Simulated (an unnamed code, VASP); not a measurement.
## Be2Cd2O: VASP beside the unnamed code

The input INCAR:

```
PREC = Accurate ; ENCUT = 520
EDIFF = 1E-6 ; ISMEAR = 0
SIGMA = 0.1 ; LREAL = False
LASPH = True ; NELM = 100
ALGO = Normal ; ISIF = 2
LWAVE = False ; LCHARG = False
GGA = PE ; NBANDS = 25
```

KPOINTS

```
Automatic mesh
0
Gamma
  6 6 6
```

POSCAR

```
Be2Cd2O
1.0
   -1.9493365300      1.9493365300      4.7670819100
    1.9493365300     -1.9493365300      4.7670819100
    1.9493365300      1.9493365300     -4.7670819100
Be Cd O
2 2 1
Direct
    0.3873400100      0.3873400100      0.0000000000
    0.6126599900      0.6126599900      0.0000000000
    0.7500000000      0.2500000000      0.5000000000
    0.2500000000      0.7500000000      0.5000000000
    0.0000000000      0.0000000000      0.0000000000
```

Input for the unnamed code:

```yaml
crystal:
  lattice:
    - [-1.94933653, 1.94933653, 4.76708191]
    - [1.94933653, -1.94933653, 4.76708191]
    - [1.94933653, 1.94933653, -4.76708191]
  atoms:
    - { symbol: Be, position: [0.38734001, 0.38734001, 0.0] }
    - { symbol: Be, position: [0.61265999, 0.61265999, 0.0] }
    - { symbol: Cd, position: [0.75, 0.25, 0.5] }
    - { symbol: Cd, position: [0.25, 0.75, 0.5] }
    - { symbol: O, position: [0.0, 0.0, 0.0] }
basis:
  ecutwfc: 420
kpoints:
  mp_grid: { grid: [6, 6, 6] }
hamiltonian:
  xc: pbe
scf:
  occupations: { method: gaussian, width: 0.1 }
  lower_state_search: "off"
output:
  forces: true
  stress: true
  eigenvalues: true
```

Change from the starting cell: species swapped into the BaCd2Ge2 type (I4/mmm, No. 139).

Alike in both runs: task single point; functional PBE; k mesh 6 × 6 × 6; occupations gaussian, width 0.1 eV; no spin polarisation.

|  | VASP | unnamed code |
| --- | --- | --- |
| version | VASP 6.6.1 | unnamed code |
| potentials or method | VASP PAW PBE potentials, release 64 (Be, Cd, O) | scalar-relativistic, plane waves, PAW |
| plane-wave cutoff (eV) | 520 | 420 |
| valence electrons in the cell | 34 | 50 |

```tsv
	VASP	unnamed code	unnamed code less VASP
gap on the k mesh at the Fermi level (eV)	none	none	-
pressure (GPa)	13.2	12.7	-0.57
traceless stress, the component that is largest in VASP (GPa)	-6.72	-6.55	+0.171
rms of the force components (eV/Å)	0.702	0.687	-0.0148
```

Atom by atom the forces differ by 0.015 eV/Å (rms over components). A gap of «none» marks a metal or a gap that the smearing closes. VASP's potentials hold 34 valence electrons a cell and the unnamed code's 50, so a difference there can come from the potentials and not from the codes.

The k mesh is coarse, so the values compare programs but aren't converged.

Cost of the runs:

- unnamed code: 3.4 s of wall time on 1 thread of an AMD EPYC 7R43 (Zen 3), started by `dft run input.yaml --threads 1 --pin off --max-ram 2560MiB --backend cpu --events-out ev --progress --plain --runs-dir out`.

Each time is that of a single run on a shared host, so it is rough. A run may also have computed things that aren't shown. The unnamed code was a development build. These times show the scale of the cost.
